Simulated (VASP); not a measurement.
# Re (P6_3/mmc) in VASP: notebook, part 2 of 2

VASP 6.6.1.

## 5. Relaxation of cell and atoms, PBE, target pressure 5 GPa, at which the enthalpy is minimised

This run uses another cell than the first one, of 14.81 Å³/atom.

INCAR

```
ALGO = Normal ; EDIFF = 1E-7
EDIFFG = -0.01 ; ENCUT = 600
GGA = PE ; GGA_COMPAT = F
IBRION = 2 ; ISIF = 3
ISMEAR = 1 ; LASPH = T
LCHARG = F ; LREAL = F
LWAVE = F ; NELM = 120
NELMIN = 4 ; NSW = 100
PREC = Accurate ; PSTRESS = 50.0
SIGMA = 0.1
```

KPOINTS

```
k-points
0
Gamma
  10 10 3
```

POSCAR

```
Re
1.0
    2.7663870000      0.0000000000      0.0000000000
   -1.3831940000      2.3957620000      0.0000000000
    0.0000000000      0.0000000000      8.9388450000
Re
4
Direct
    0.0000000000      0.0000000000      0.0000000000
    0.3333333333      0.6666666667      0.2500000000
    0.0000000000      0.0000000000      0.5000000000
    0.6666666667      0.3333333333      0.7500000000
```

Potentials or basis: VASP PAW PBE potentials, release 64 (Re).

Command:

```bash
$ cat potpaw_PBE.64/Re/POTCAR > POTCAR
$ mpirun -np 1 vasp_std > vasp.out
```

OUTCAR:

```text
EDIFF = 1E-7
   EDIFFG = -0.01
   ENCUT = 600
   GGA = PE
   IBRION = 2
   ISIF = 3
   ISMEAR = 1
   LASPH = T
   LREAL = F
   NELM = 120
   NELMIN = 4
   NSW = 100
   PREC = Accurate
   PSTRESS = 50.0

 ion  position               nearest neighbor table
   1  0.000  0.000  0.000-   4 2.75   2 2.75   4 2.75   2 2.75   4 2.75   2 2.75
   2  0.333  0.667  0.250-   1 2.75   3 2.75   1 2.75   3 2.75   1 2.75   3 2.75
   3  0.000  0.000  0.500-   4 2.75   2 2.75   4 2.75   2 2.75   4 2.75   2 2.75
   4  0.667  0.333  0.750-   1 2.75   3 2.75   1 2.75   3 2.75   1 2.75   3 2.75

  LATTYP: Found a hexagonal cell.
 ALAT       =     2.7663870000
 C/A-ratio  =     3.2312344585

  Lattice vectors:

 A1 = (   2.7663870000,   0.0000000000,   0.0000000000)
 A2 = (  -1.3831940000,   2.3957620000,   0.0000000000)
 A3 = (   0.0000000000,   0.0000000000,   8.9388450000)

Analysis of symmetry for initial positions (statically):
=====================================================================
 Subroutine PRICEL returns:
 Original cell was already a primitive cell.

 Routine SETGRP: Setting up the symmetry group for a
 hexagonal supercell.

 Subroutine GETGRP returns: Found 24 space group operations
 (whereof 12 operations were pure point group operations)
 out of a pool of 24 trial point group operations.

The static configuration has the point symmetry D_3d.
 The point group associated with its full space group is D_6h.

Analysis of symmetry for dynamics (positions and initial velocities):
=====================================================================
 Subroutine PRICEL returns:
 Original cell was already a primitive cell.

 Routine SETGRP: Setting up the symmetry group for a
 hexagonal supercell.

 Subroutine GETGRP returns: Found 24 space group operations
 (whereof 12 operations were pure point group operations)
 out of a pool of 24 trial point group operations.

The dynamic configuration has the point symmetry D_3d.
 The point group associated with its full space group is D_6h.

 Subroutine INISYM returns: Found 24 space group operations
 (whereof 12 operations are pure point group operations),
 and found     1 'primitive' translations

----------------------------------------------------------------------------------------

                                     Primitive cell

  volume of cell :      59.2431

  direct lattice vectors                    reciprocal lattice vectors
     2.766387000  0.000000000  0.000000000     0.361482323  0.208701941  0.000000000
    -1.383194000  2.395762000  0.000000000     0.000000000  0.417403732  0.000000000
     0.000000000  0.000000000  8.938845000     0.000000000  0.000000000  0.111871276

  length of vectors
     2.766387000  2.766387753  8.938845000     0.417403846  0.417403732  0.111871276

  position of ions in fractional coordinates (direct lattice)
     0.000000000  0.000000000  0.000000000
     0.333333333  0.666666667  0.250000000
     0.000000000  0.000000000  0.500000000
     0.666666667  0.333333333  0.750000000

  ion indices of the primitive-cell ions
[... 36 lines left out ...]
  0.200000  0.000000  0.000000      6.000000
  0.300000  0.000000  0.000000      6.000000
  0.400000  0.000000  0.000000      6.000000
  0.500000  0.000000  0.000000      3.000000
[... 16 lines left out ...]
  0.300000  0.100000  0.333333     24.000000
  0.400000  0.100000  0.333333     24.000000
 [... further k-points ...]
   k-points           NKPTS =     28   k-points in BZ     NKDIM =     28   number of bands    NBANDS=     18
   number of dos      NEDOS =    301   number of ions     NIONS =      4
   total plane-waves  NPLWV =  41472
   dimension x,y,z NGX =    24 NGY =   24 NGZ =   72
   dimension x,y,z NGXF=    48 NGYF=   48 NGZF=  144
   ions per type =               4
   NGX,Y,Z   is equivalent  to a cutoff of  14.42, 14.42, 13.39 a.u.
   NGXF,Y,Z  is equivalent  to a cutoff of  28.85, 28.85, 26.78 a.u.
 SYSTEM =  unknown system
   PREC   = accura    normal or accurate (medium, high low for compatibility)
   ISTART =      0    job   : 0-new  1-cont  2-samecut
   ICHARG =      2    charge: 1-file 2-atom 10-const
   ISPIN  =      1    spin polarized calculation?
   LNONCOLLINEAR =      F non collinear calculations
   LSORBIT =      F    spin-orbit coupling
   LASPH  =      T    aspherical Exc in radial PAW
   ENCUT  =  600.0 eV  44.10 Ry    6.64 a.u.   5.53  5.53 17.85*2*pi/ulx,y,z
   NELM   =    120;   NELMIN=  4; NELMDL= -5     # of ELM steps
   EDIFF  = 0.1E-06   stopping-criterion for ELM
   LREAL  =      F    real-space projection
   EDIFFG = -.1E-01   stopping-criterion for IOM
   NSW    =    100    number of steps for IOM
   IBRION =      2    ionic relax: 0-MD 1-quasi-New 2-CG
   NFREE  =      1    steps in history (QN), initial steepest desc. (CG)
   ISIF   =      3    stress and relaxation
   ISYM   =      2    0-nonsym 1-usesym 2-fastsym
   POTIM  = 0.5000    time-step for ionic-motion
   TEBEG  =    0.0;   TEEND  =   0.0 temperature during run
   PSTRESS=   50.0 pullay stress
   NELECT =      28.0000    total number of electrons
   NUPDOWN=      -1.0000    fix difference up-down
   EMIN   =  10.00;   EMAX   =-10.00  energy-range for DOS
   EFERMI =   0.00;   METHOD = LEGACY
   ISMEAR =     1;   SIGMA  =   0.10  broadening in eV -4-tet -1-fermi 0-gaus
   EFERMI_NEDOS =   21; number of points for ismear=-14 and -15
   IALGO  =     38    algorithm
   IMIX   =      4    mixing-type and parameters
     AMIX     =   0.40;   BMIX     =  1.00
     AMIX_MAG =   1.60;   BMIX_MAG =  1.00
  volume/ion in A,a.u.               =      14.81        99.95
  Fermi-wavevector in a.u.,A,eV,Ry     =   1.275209  2.409796 22.125236  1.626159
  Thomas-Fermi vector in A             =   2.407934
   LORBIT       =      0    0 simple, 1 ext, 2 COOP (PROOUT), +10 PAW based schemes
   GGA     = PE    functional components
   LHFCALC =     F    Hartree Fock is set to
   AEXX    =    0.0000 exact exchange contribution
   IVDW    =     0    specifies the selected vdW correction
   LEPSILON=     F    determine dielectric tensor
   LRPA    =     F    only Hartree local field effects (RPA)
 conjugate gradient relaxation of ions
 non-spin polarized calculation
 Methfessel and Paxton  Order N= 1 SIGMA  =   0.10
  energy-cutoff  :      600.00
  volume of cell :       59.24
 maximum number of plane-waves:      2016
 NGX is ok and might be reduce to    24

--------------------------------------- Ionic step        1  -------------------------------------------

 number of electron      27.9999999 magnetization

 Free energy of the ion-electron system (eV)
  ---------------------------------------------------
  ext. energy  EPLUGINS =         0.00000000
  ---------------------------------------------------
  free energy    TOTEN  =       -49.68863559 eV

  energy without entropy =      -49.69052156  energy(sigma->0) =      -49.68926424

------------------------ aborting loop because EDIFF is reached ----------------------------------------

  FORCE on cell =-STRESS in cart. coord.  units (eV):
  Direction    XX          YY          ZZ          XY          YZ          ZX
  --------------------------------------------------------------------------------------
  -------------------------------------------------------------------------------------
  Total        1.0858350      1.0858355      0.8621678     -0.0000002      0.0000000     -0.0000000
  in kB       29.3654315     29.3654457     23.3165542     -0.0000061      0.0000000     -0.0000000
  external PRESSURE =     -22.6508562 kB  Pullay stress =      50.0000000 kB
[... 187 lines left out ...]
--------------------------------------- Ionic step        6  -------------------------------------------

 number of electron      27.9999999 magnetization

 Free energy of the ion-electron system (eV)
  ---------------------------------------------------
  ext. energy  EPLUGINS =         0.00000000
  ---------------------------------------------------
  free energy    TOTEN  =       -49.68036920 eV

  energy without entropy =      -49.68239508  energy(sigma->0) =      -49.68104449

 E-fermi :   8.0200     XC(G=0): -13.7251

 val. band max:        8.0103790407   @ k =   0.3000   0.0000   0.0000
 cond. band min:       8.0488997710   @ k =   0.3000   0.1000   0.0000
 fundamental gap:      0.0385207304
 Fermi energy:         8.0199830788

 k-point     1 :       0.0000    0.0000    0.0000
  band No.  band energies     occupation
      1      -1.9863      2.00000
      2       0.3164      2.00000
      3       0.4297      2.00000
      4       1.2814      2.00000
      5       5.4215      2.00000
      6       5.5263      2.00000
[... 481 lines left out ...]
      5       2.9358      2.00000
      6       3.1368      2.00000
[... 10 lines left out ...]
     17      11.2474      0.00000
     18      11.4721      0.00000

 [... further k-points ...]

------------------------ aborting loop because EDIFF is reached ----------------------------------------

  FORCE on cell =-STRESS in cart. coord.  units (eV):
  Direction    XX          YY          ZZ          XY          YZ          ZX
  --------------------------------------------------------------------------------------
  -------------------------------------------------------------------------------------
  Total        1.8531553      1.8531562      1.8538995     -0.0000004      0.0000000     -0.0000000
  in kB       50.4133216     50.4133469     50.4335658     -0.0000109      0.0000000     -0.0000000
  external PRESSURE =       0.4200781 kB  Pullay stress =      50.0000000 kB
[... 23 lines left out ...]
  energy  without entropy=      -49.6823950771  energy(sigma->0) =      -49.68104449

  enthalpy is  TOTEN    =       -47.8424072716 eV   P V=        1.8379619293

 reached required accuracy - stopping structural energy minimisation
```

Run time: 76 s. Hardware: 1 thread of Intel Xeon 6975P-C (Granite Rapids), shared host; peak memory 0.21 GiB.

Results:

- Free energy: -49.6804 eV
- Relaxed volume: 14.72 Å³/atom
- Relaxed cell: a = 2.763 Å, b = 2.763 Å, c = 8.911 Å, α = 90.00°, β = 90.00°, γ = 120.00°
- Space group after relaxing (to 0.1 Å): P6_3/mmc (No. 194)
- Energy change on relaxing (the run minimises the enthalpy): +2.1 meV/atom
- Ionic steps: 6
- Pressure after relaxing: 5.0 GPa
- Band gap on the k mesh: zero (bands 14 and 15 overlap by 2.49 eV)

The path:
| step | energy change (eV) | largest force (eV/Å) | pressure (GPa) | volume (Å³) |
| --- | --- | --- | --- | --- |
| 1 | 0.0000 | 0.0000 | 2.73 | 59.24 |
| 2 | 0.0979 | 0.0000 | 15.33 | 57.47 |
| 3 | 0.0082 | 0.0000 | 5.02 | 58.90 |
| 4 | 0.0084 | 0.0000 | 5.05 | 58.89 |
| 5 | 0.0082 | 0.0000 | 5.03 | 58.90 |
| 6 | 0.0083 | 0.0000 | 5.04 | 58.89 |

Final structure:
```
Re
1.0
     2.76250    0.00000    0.00000
    -1.38125    2.39240    0.00000
     0.00000    0.00000    8.91129
Re
4
Cartesian
  2.7625 0.0000 8.9113
  0.0000 1.5949 2.2278
  2.7625 0.0000 4.4556
  1.3813 0.7975 6.6835
```

Caveat: the cell is relaxed towards a set pressure, so the run minimises the enthalpy, not the energy; the highest band is partly filled, so the run has too few bands; spin-orbit coupling is left out, which moves the levels of the heavy elements.

## 6. Overview

```csv
task,cell,gap on the mesh (eV),pressure (GPa)
single point,"a = 2.730, b = 2.730, c = 8.811 Å, angles 90.0, 90.0, 120.0°, 4 atoms",none,20.0
single point,"a = 2.763, b = 2.763, c = 8.914 Å, angles 90.0, 90.0, 120.0°, 4 atoms",none,4.8
relaxation of cell and atoms,"relaxed to 10 GPa from a = 2.766, b = 2.766, c = 8.939 Å, angles 90.0, 90.0, 120.0°, 4 atoms",none,10.0
relaxation of cell and atoms,"relaxed to 5 GPa from a = 2.766, b = 2.766, c = 8.939 Å, angles 90.0, 90.0, 120.0°, 4 atoms",none,5.0
```

Alike in all rows: level PBE; potentials or basis VASP PAW PBE potentials, release 64 (Re); no spin polarisation; k mesh 10 × 10 × 3; cutoff (eV) 600; smearing methfessel-paxton 0.1 eV.

Caveats: spin-orbit coupling is left out, which moves the levels of the heavy elements; the cell stands under pressure (at least some runs); the cell is relaxed towards a set pressure, so the run minimises the enthalpy, not the energy (at least some runs); the highest band is partly filled, so the run has too few bands (at least some runs).

Absolute energies hang on the potentials; compare differences alone.

The gap in the log of VASP goes by the Fermi energy; the results here count the filled bands.